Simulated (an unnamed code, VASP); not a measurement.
# TiO2 in VASP and in the unnamed code

```xyz
6
Lattice="-1.8921 1.8921 4.7573 1.8921 -1.8921 4.7573 1.8921 1.8921 -4.7573" Properties=species:S:1:pos:R:3 pbc="T T T"
Ti    0.0000    0.0000    0.0000
Ti    0.0000    1.8921    2.3786
O     0.0000    0.0000    1.9800
O     0.0000    1.8921    4.3586
O     0.0000    1.8921    0.3987
O     0.0000    0.0000    7.5346
```

Alike in both runs: task electric field gradients; functional PBE; k mesh 11 × 11 × 11; occupations fermi-dirac, width 0.02 eV; no spin polarisation.

|  | VASP | unnamed code |
| --- | --- | --- |
| version | VASP 6.6.1 | unnamed code |
| potentials or method | VASP PAW PBE potentials, release 64 (Ti_sv, O) | plane-wave PAW, scalar-relativistic |
| plane-wave cutoff (eV) | 520 | 420 |
| valence electrons in the cell | 48 | 48 |

```csv
,VASP,unnamed code,unnamed code less VASP
gap on the k mesh at the Fermi level (eV),2.10,2.12,+0.024
pressure (GPa),5.9,5.2,-0.71
"traceless stress, the component that is largest in VASP (GPa)",0.92,0.86,-0.060
rms of the force components (eV/Å),0.059,0.048,-0.0106
size of Vzz on the site where it differs most (V/Å²),16.9,18.6,+1.68
```

Atom by atom the forces differ by 0.011 eV/Å (rms over components).

Cost of the runs:

|  | VASP | unnamed code |
| --- | --- | --- |
| wall time | not given | 20 s |
| run on | 1 core | 1 thread |
| processor | Intel Xeon Platinum 8559C (Emerald Rapids) | Arm Neoverse V1 |
| launch command | `mpirun -np 1 vasp_std > vasp.out` | `dft run input.yaml --threads 1 --pin off --max-ram 3072MiB --backend cpu --events-out ev --progress --plain --runs-dir out` |

Each run was timed once on a host shared with other jobs, which can slow it. A time includes anything else that the run computed. The unnamed code was a development build. These times show the scale of the cost.
